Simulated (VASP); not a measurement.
Wanted: the native input for a VASP 6.6.1 run.

```yaml
Task: single point
Functional: PBE
Potentials_or_basis: VASP PAW PBE potentials, release 64 (Mn_pv, Hg)
Cutoff: 520 eV
k_mesh: 10 × 10 × 10
Occupations: fermi-dirac, width 0.1 eV
Spin: no spin polarisation
Dipole_correction: no
Further_INCAR_settings: ALGO = Normal; EDIFF = 1e-06; NBANDS = 20
```

The structure of MnHg lies in POSCAR:

```
MnHg
1.0
    3.2588027028      0.0000000000      0.0000000000
    0.0000000000      3.2588027028      0.0000000000
    0.0000000000      0.0000000000      3.2588027028
Mn Hg
1 1
Direct
    0.5000000000      0.5000000000      0.5000000000
    0.0000000000      0.0000000000      0.0000000000
```

One way to write it, as run:

INCAR

```
ALGO = Normal ; EDIFF = 1E-6
ENCUT = 520 ; GGA = PE
ISIF = 2 ; ISMEAR = -1
LASPH = True ; LCHARG = False
LREAL = False ; LWAVE = False
NBANDS = 20 ; NELM = 100
PREC = Accurate ; SIGMA = 0.1
```

KPOINTS

```
k-points
0
Gamma
  10 10 10
```

Potentials or basis: VASP PAW PBE potentials, release 64 (Mn_pv, Hg).

Launch:

```console
$ cat potpaw_PBE.64/Mn_pv/POTCAR potpaw_PBE.64/Hg/POTCAR > POTCAR
$ mpirun -np 1 vasp_std > vasp.out
```

Results of the run:

```
Pressure               : -10.2 GPa
Band gap on the k mesh : zero (an odd number of electrons rules out a gap without spin polarisation)
```

Caveat: the cell stands under tension; spin-orbit coupling is left out, which moves the levels of the heavy elements; the run has no spin polarisation.

Run time: 22 s on 1 thread of Intel Xeon 8259CL, on a shared host, peak memory 0.17 GiB.
